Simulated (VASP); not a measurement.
Write the native input for VASP 6.6.1 that does the following.

- Task: single point
- Functional: PBE
- Potentials or basis: VASP PAW PBE potentials, release 64 (B, Ru_pv)
- Cutoff: 500 eV
- k mesh: 4 × 4 × 4
- Occupations: gaussian, width 0.1 eV
- Spin: no spin polarisation
- Dipole correction: no
- Further INCAR settings: ALGO = Normal; EDIFF = 1e-06; NBANDS = 33

The structure of B3Ru lies in POSCAR:

```
B3Ru
1.0
    4.0643475903      0.0000000000      0.0000000000
    0.0000000000      4.0643475903      0.0000000000
    0.0000000000      0.0000000000      4.0643475903
B Ru
6 2
Direct
    0.0000000000      0.5000000000      0.2500000000
    0.0000000000      0.5000000000      0.7500000000
    0.2500000000      0.0000000000      0.5000000000
    0.7500000000      0.0000000000      0.5000000000
    0.5000000000      0.7500000000      0.0000000000
    0.5000000000      0.2500000000      0.0000000000
    0.0000000000      0.0000000000      0.0000000000
    0.5000000000      0.5000000000      0.5000000000
```

One way to write it, as run:

INCAR

```
PREC = Accurate
ENCUT = 500
EDIFF = 1E-6
ISMEAR = 0
SIGMA = 0.1
LREAL = F
LASPH = T
NELM = 120
ALGO = Normal
ISIF = 2
LWAVE = F
LCHARG = F
GGA = PE
NBANDS = 33
GGA_COMPAT = F
```

KPOINTS

```
Automatic mesh
0
Gamma
  4 4 4
```

Potentials or basis: VASP PAW PBE potentials, release 64 (B, Ru_pv).

The run is started by

```sh
$ cat potpaw_PBE.64/B/POTCAR potpaw_PBE.64/Ru_pv/POTCAR > POTCAR
$ mpirun -np 1 vasp_std > vasp.out
```

Results of the run:

- Pressure: -5.9 GPa
- Band gap on the k mesh: zero (bands 23 and 24 overlap by 3.24 eV)

Caveat: the k points lie up to 0.39 Å⁻¹ apart, too coarse for converged energies and pressures of a metal.

Run time: 26 s on 1 thread of Intel Xeon 8481C, with other jobs on the host, peak memory 0.17 GiB.
